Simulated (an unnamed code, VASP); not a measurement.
Two plane-wave programs on Ir

The input INCAR:

```
SYSTEM = Ir
PREC = Accurate
ENCUT = 500
EDIFF = 1E-7
ISMEAR = 0
SIGMA = 0.1
LREAL = .False.
LASPH = .True.
NELM = 120
ALGO = Normal
ISIF = 3
LWAVE = .False.
LCHARG = .False.
GGA = PE
IBRION = 2
NSW = 100
EDIFFG = -0.005
GGA_COMPAT = .False.
NELMIN = 4
```

Contents of KPOINTS:

```
regular mesh
0
Gamma
  18 18 18
  0 0 0
```

Contents of POSCAR:

```
Ir
1.0
    0.0000000000      1.9381718934      1.9381718934
    1.9381718934      0.0000000000      1.9381718934
    1.9381718934      1.9381718934      0.0000000000
Ir
1
Direct
    0.0000000000      0.0000000000      0.0000000000
```

Input for the unnamed code:

```yaml
crystal:
  lattice:
    - [0.0, 1.9381718934, 1.9381718934]
    - [1.9381718934, 0.0, 1.9381718934]
    - [1.9381718934, 1.9381718934, 0.0]
  atoms:
    - { symbol: Ir, position: [0.0, 0.0, 0.0] }
basis:
  ecutwfc: 420
kpoints:
  mp_grid: { grid: [18, 18, 18] }
hamiltonian:
  xc: pbe
scf:
  occupations: { method: gaussian, width: 0.1 }
output:
  forces: true
  stress: true
  eigenvalues: true
  write_density: true
  write_potential: true
  elf: true
  volumetric_format: npy
relax:
  adjacent_minimum: "off"
  f_tol: 0.005
  max_steps: 80
  cell: { stress_tol: 0.05 }
```

Alike in both runs: task relaxation of cell and atoms; functional PBE; k mesh 18 × 18 × 18; occupations gaussian, width 0.1 eV; no spin polarisation.

```csv
,VASP,unnamed code
version,VASP 6.6.1,unnamed code
potentials or method,"VASP PAW PBE potentials, release 64 (Ir)","scalar-relativistic, plane waves, PAW"
plane-wave cutoff (eV),500,420
valence electrons in the cell,9,17
```

```tsv
	VASP	unnamed code	unnamed code less VASP
gap on the k mesh at the Fermi level, each at its own relaxed structure (eV)	none	none	-
relaxed volume (Å³/atom)	14.52	14.50	-0.018
relaxed length of the cell vector where the two differ most in proportion (Å)	2.738	2.737	-0.0011
```

A gap of «none» marks a metal or a gap that the smearing closes. VASP's potentials hold 9 valence electrons a cell and the unnamed code's 17, so a difference there can come from the potentials and not from the codes.

Neither program's run includes spin-orbit coupling.

Time and hardware:

- unnamed code: 5.3 s of wall time on 2 threads of an Arm Neoverse V1, started by `dft run input.yaml --threads 2 --pin off --max-ram 5120MiB --backend cpu --events-out ev --progress --plain --runs-dir out`.

Each time is that of a single run on a host shared with other jobs, which can slow it. The unnamed code's time covers its whole relaxation, of 4 steps. The unnamed code was a development build. These times show the scale of the cost.
